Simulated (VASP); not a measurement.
# TiO2 (I4_1/amd) in VASP: further runs, part 2 of 2

VASP 6.6.1.

## Step 5: Single point, r2SCAN

POSCAR reads:

```
TiO2
1.0
   -1.8921000000      1.8921000000      4.7573000000
    1.8921000000     -1.8921000000      4.7573000000
    1.8921000000      1.8921000000     -4.7573000000
Ti O
2 4
Direct
    0.7500000000      0.2500000000      0.5000000000
    0.0000000000      0.0000000000      0.0000000000
    0.7919000000      0.7919000000      0.0000000000
    0.5419000000      0.0419000000      0.5000000000
    0.9581000000      0.4581000000      0.5000000000
    0.2081000000      0.2081000000      0.0000000000
```

INCAR.step1 reads:

```
ALGO = Normal
EDIFF = 1E-4
ENCUT = 520
GGA = PE
ISMEAR = 1
LASPH = True
LCHARG = False
LREAL = False
LWAVE = True
NBANDS = 33
NELM = 80
PREC = Accurate
SIGMA = 0.05
```

INCAR.step2 reads:

```
ALGO = Normal
EDIFF = 1E-7
ENCUT = 520
ISIF = 2
ISMEAR = 1
ISTART = 1
LASPH = True
LCHARG = False
LMIXTAU = True
LREAL = False
LWAVE = False
METAGGA = R2SCAN
NBANDS = 33
NELM = 80
PREC = Accurate
SIGMA = 0.05
```

KPOINTS reads:

```
k-points
0
Gamma
  8 8 8
```

Potentials or basis: VASP PAW PBE potentials, release 64 (Ti_sv, O).

Run with:

```console
> cat potpaw_PBE.64/Ti_sv/POTCAR potpaw_PBE.64/O/POTCAR > POTCAR
> cp INCAR.step1 INCAR
> mpirun -np 1 vasp_std > vasp.out
> cp INCAR.step2 INCAR
> mpirun -np 1 vasp_std > vasp.out
```

OUTCAR:

```text
EDIFF = 1E-7
   ENCUT = 520
   ISIF = 2
   ISMEAR = 1
   ISTART = 1
   LASPH = True
   LREAL = False
   METAGGA = R2SCAN
   NELM = 80
   PREC = Accurate

 ion  position               nearest neighbor table
   1  0.750  0.250  0.500-   3 1.93   6 1.93   3 1.93   6 1.93   5 1.98   4 1.98
   2  0.000  0.000  0.000-   4 1.93   5 1.93   4 1.93   5 1.93   3 1.98   6 1.98
   3  0.792  0.792  0.000-   1 1.93   1 1.93   2 1.98
   4  0.542  0.042  0.500-   2 1.93   2 1.93   1 1.98
[... 1076 lines left out ...]
  -------------------------------------------------------------------------------------
  Total        0.6376225      0.6376225      0.9586171      0.0000000      0.0000000      0.0000000
  in kB       14.9956572     14.9956572     22.5448346      0.0000000      0.0000000      0.0000000
  external PRESSURE =      17.5120497 kB  Pullay stress =       0.0000000 kB

 VOLUME and BASIS-vectors are now :
 -----------------------------------------------------------------------------
  energy-cutoff  :      520.00
  volume of cell :       68.13
      direct lattice vectors                 reciprocal lattice vectors
    -1.892100000  1.892100000  4.757300000     0.000000000  0.264256646  0.105101633
     1.892100000 -1.892100000  4.757300000     0.264256646  0.000000000  0.105101633
     1.892100000  1.892100000 -4.757300000     0.264256646  0.264256646  0.000000000

 POSITION                                       TOTAL-FORCE (eV/Angst)
 -----------------------------------------------------------------------------------
      0.00000      1.89210      2.37865         0.000000      0.000000      0.000000
      0.00000      0.00000      0.00000         0.000000      0.000000      0.000000
      0.00000      0.00000      7.53461        -0.000000      0.000000     -0.038160
      0.00000      1.89210      0.39866         0.000000     -0.000000     -0.038160
      0.00000      1.89210      4.35864         0.000000     -0.000000      0.038160
      0.00000      0.00000      1.97999        -0.000000      0.000000      0.038160
 -----------------------------------------------------------------------------------
    total drift:                                0.000000      0.000000      0.000000

  FREE ENERGIE OF THE ION-ELECTRON SYSTEM (eV)
  ---------------------------------------------------
  free  energy   TOTEN  =       -69.8554209496 eV

  energy  without entropy=      -69.8555771037  energy(sigma->0) =      -69.85547300
```

OUTCAR.step1:

```text
EDIFF = 1E-4
   ENCUT = 520
   GGA = PE
   ISMEAR = 1
[... 1104 lines left out ...]
      0.00000      0.00000      7.53461         0.000000     -0.000000     -0.125584
      0.00000      1.89210      0.39866        -0.000000      0.000000     -0.125584
      0.00000      1.89210      4.35864        -0.000000      0.000000      0.125584
      0.00000      0.00000      1.97999         0.000000     -0.000000      0.125584
 -----------------------------------------------------------------------------------
    total drift:                                0.000000      0.000000      0.000000

  FREE ENERGIE OF THE ION-ELECTRON SYSTEM (eV)
  ---------------------------------------------------
  free  energy   TOTEN  =       -53.8256384380 eV

  energy  without entropy=      -53.8257945391  energy(sigma->0) =      -53.82569047
```

OSZICAR.step1:

```text
N       E                     dE             d eps       ncg     rms          rms(c)
DAV:   1     0.660112678086E+03    0.66011E+03   -0.24163E+04  3894   0.169E+03
DAV:   2     0.306546502939E+02   -0.62946E+03   -0.58313E+03  4257   0.507E+02
DAV:   3    -0.659995292566E+02   -0.96654E+02   -0.95084E+02  5288   0.191E+02
DAV:   4    -0.708353081809E+02   -0.48358E+01   -0.48260E+01  5969   0.413E+01
DAV:   5    -0.710145818828E+02   -0.17927E+00   -0.17925E+00  4968   0.613E+00    0.322E+01
DAV:   6    -0.539378409967E+02    0.17077E+02   -0.77600E+01  5452   0.889E+01    0.109E+01
DAV:   7    -0.540295965848E+02   -0.91756E-01   -0.14552E+01  5070   0.322E+01    0.948E+00
DAV:   8    -0.538799281575E+02    0.14967E+00   -0.54859E-01  5149   0.633E+00    0.659E+00
DAV:   9    -0.538828728705E+02   -0.29447E-02   -0.78842E-01  5394   0.101E+01    0.232E+00
DAV:  10    -0.538371441009E+02    0.45729E-01   -0.36283E-01  5360   0.608E+00    0.931E-01
DAV:  11    -0.538263092767E+02    0.10835E-01   -0.43352E-02  4992   0.145E+00    0.452E-01
DAV:  12    -0.538260158584E+02    0.29342E-03   -0.72587E-03  4757   0.101E+00    0.160E-01
DAV:  13    -0.538256552510E+02    0.36061E-03   -0.10735E-03  5344   0.362E-01    0.284E-02
DAV:  14    -0.538256384380E+02    0.16813E-04   -0.12193E-04  3039   0.120E-01
   1 F= -.53825638E+02 E0= -.53825690E+02  d E =0.156101E-03
```

It took 7.9 min on 1 thread of Intel Xeon 6975P-C (Granite Rapids), shared host; peak memory 0.34 GiB.

Results:

```yaml
Free_energy: -69.8554 eV
Pressure: 1.8 GPa
Largest_force: 0.038 eV/Å
Band_gap_on_the_k_mesh: 2.57 eV (least direct gap 2.89 eV)
```

Forces in eV/Å, atoms in the order of the input:
```
Ti   0.000  0.000  0.000
Ti   0.000  0.000  0.000
O    0.000  0.000 -0.038
O    0.000  0.000 -0.038
O    0.000  0.000  0.038
O    0.000  0.000  0.038
```

Stress tensor (GPa, compression positive):
```
1.50 0.00 0.00
0.00 1.50 0.00
0.00 0.00 2.25
```

Caveat: the PAW data sets were made with another functional, which shifts forces and pressure a little. r2SCAN opens gaps a little over a GGA but as a rule still falls short of measured ones.

## Step 6: Single point, r2SCAN

POSCAR is that of step 5.

INCAR.step1 reads:

```
SYSTEM = TiO2
PREC = Accurate
ENCUT = 520
ISMEAR = 1
SIGMA = 0.05
LREAL = .FALSE.
LASPH = .TRUE.
NELM = 60
NBANDS = 33
GGA = PE
ALGO = Normal
EDIFF = 1E-4
LWAVE = .TRUE.
LCHARG = .FALSE.
```

INCAR.step2 reads:

```
SYSTEM = TiO2
PREC = Accurate
ENCUT = 520
EDIFF = 1E-7
ISMEAR = 1
SIGMA = 0.05
LREAL = .FALSE.
LASPH = .TRUE.
NELM = 60
ALGO = Normal
ISIF = 2
LWAVE = .FALSE.
LCHARG = .FALSE.
METAGGA = R2SCAN
LMIXTAU = .TRUE.
NBANDS = 33
ISTART = 1
```

KPOINTS reads:

```
Automatic mesh
0
G
  8 8 8
  0 0 0
```

Potentials or basis: VASP PAW PBE potentials, release 64 (Ti_sv, O).

Run with:

```console
> cat potpaw_PBE.64/Ti_sv/POTCAR potpaw_PBE.64/O/POTCAR > POTCAR
> cp INCAR.step1 INCAR
> mpirun -np 1 vasp_std > vasp.out
> cp INCAR.step2 INCAR
> mpirun -np 1 vasp_std > vasp.out
```

It took 7.7 min on 1 thread of Intel Xeon 6975P-C (Granite Rapids), shared host; peak memory 0.34 GiB.

It converged, with:

```yaml
Free_energy: -69.8554 eV
Pressure: 1.8 GPa
Largest_force: 0.038 eV/Å
Band_gap_on_the_k_mesh: 2.57 eV (least direct gap 2.89 eV)
```

Forces on the atoms (eV/Å):
```
Ti   0.000  0.000  0.000
Ti   0.000  0.000  0.000
O    0.000  0.000 -0.038
O    0.000  0.000 -0.038
O    0.000  0.000  0.038
O    0.000  0.000  0.038
```

Stress tensor (GPa, compression positive):
```
1.50 0.00 0.00
0.00 1.50 0.00
0.00 0.00 2.25
```

Levels at points of the mesh, in eV from the valence-band top:
```csv
k point,band 22,band 23,band 24,band 25,band 26,band 27
"(0.00, 0.00, 0.00)",-0.75,-0.45,-0.45,2.57,3.31,4.45
"(0.50, 0.00, 0.00)",-0.94,-0.84,-0.64,3.70,4.00,4.01
"(0.50, 0.50, 0.00)",-2.07,0.00,0.00,3.80,3.80,4.26
"(0.50, 0.50, 0.50)",-1.27,-0.10,-0.10,2.93,2.93,4.25
```

Caveat: the PAW data sets were made with another functional, which shifts forces and pressure a little. r2SCAN opens gaps a little over a GGA but as a rule still falls short of measured ones.

## Step 7: The runs side by side

```tsv
task	level	U	cell	k mesh	cutoff (eV)	smearing	gap on the mesh (eV)	pressure (GPa)	relaxed volume (Å³/atom)	largest force (eV/Å)
relaxation of cell and atoms	PBEsol+D4	-	relaxed	10 × 10 × 10	600	fermi-dirac 0.05 eV	2.09	0.0	11.22	-
relaxation of cell and atoms	PBEsol+U	Ti d U = 1.0 eV	relaxed	10 × 10 × 10	600	fermi-dirac 0.05 eV	2.20	0.0	11.43	-
relaxation of cell and atoms	PBEsol+U	Ti d U = 2.0 eV	relaxed	10 × 10 × 10	600	fermi-dirac 0.05 eV	2.30	0.1	11.51	0.01
single point	r2SCAN	-	as given	8 × 8 × 8	520	methfessel-paxton 0.05 eV	2.57	1.8	-	0.04
```

Alike in all rows: potentials or basis VASP PAW PBE potentials, release 64 (Ti_sv, O); no spin polarisation.

Caveats: the PAW data sets were made with another functional, which shifts forces and pressure a little.

Absolute energies hang on the potentials; compare differences alone.
